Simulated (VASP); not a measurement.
## SrTiO3: single point with PBE

SrTiO3:

```
Sr Ti O
1.0
     3.93641    0.00000    0.00000
     0.00000    3.93641    0.00000
     0.00000    0.00000    3.93641
Sr Ti O
1 1 3
Direct
  0.00342 0.00000 0.00000
  0.51613 0.50000 0.50000
  0.97561 0.50000 0.50000
  0.47870 0.00000 0.50000
  0.47870 0.50000 0.00000
```

This cell differs from its parent crystal: atoms displaced along a vibrational mode.

* Program: VASP 6.6.1
* Task: single point
* Functional: PBE
* Potentials or basis: VASP PAW PBE potentials, release 64 (Sr_sv, Ti_sv, O)
* Cutoff: 520 eV
* k mesh: 8 × 8 × 8
* Occupations: gaussian, width 0.05 eV
* Spin: no spin polarisation

The pressure is 2.3 GPa and the largest force is 0.600 eV/Å. The band gap on the k mesh is 1.88 eV (least direct gap 2.45 eV).

Forces in eV/Å, atoms in the order of the input:
```
Sr   0.095  0.000  0.000
Ti  -0.600  0.000  0.000
O    0.538  0.000  0.000
O   -0.017  0.000  0.000
O   -0.017  0.000  0.000
```

Stress tensor (GPa, compression positive):
```
5.30 0.00 0.00
0.00 0.85 0.00
0.00 0.00 0.85
```

Levels at points of the mesh, in eV from the valence-band top:
| k point | band 18 | band 19 | band 20 | band 21 | band 22 | band 23 |
| --- | --- | --- | --- | --- | --- | --- |
| (0.00, 0.00, 0.00) | -0.67 | -0.57 | -0.57 | 1.88 | 2.30 | 2.30 |
| (0.50, 0.00, 0.00) | -1.98 | -0.73 | -0.73 | 2.04 | 3.87 | 3.87 |
| (0.00, 0.50, 0.00) | -1.97 | -1.15 | -0.97 | 2.42 | 3.67 | 3.75 |
| (0.50, 0.50, 0.00) | -1.56 | -1.54 | -0.23 | 3.70 | 3.88 | 4.17 |
| (0.00, 0.50, 0.50) | -1.73 | -1.73 | -0.09 | 3.76 | 3.76 | 4.14 |
| (0.50, 0.50, 0.50) | -0.15 | -0.15 | 0.00 | 4.32 | 4.37 | 4.37 |

Wall time 2.2 min on 1 thread of Intel(R) Xeon(R) Platinum 8488C (Sapphire Rapids) (shared host), peak memory 0.26 GiB.

Caveat: the cell differs from its parent crystal (atoms displaced along a vibrational mode). A k mesh can miss the band edges.
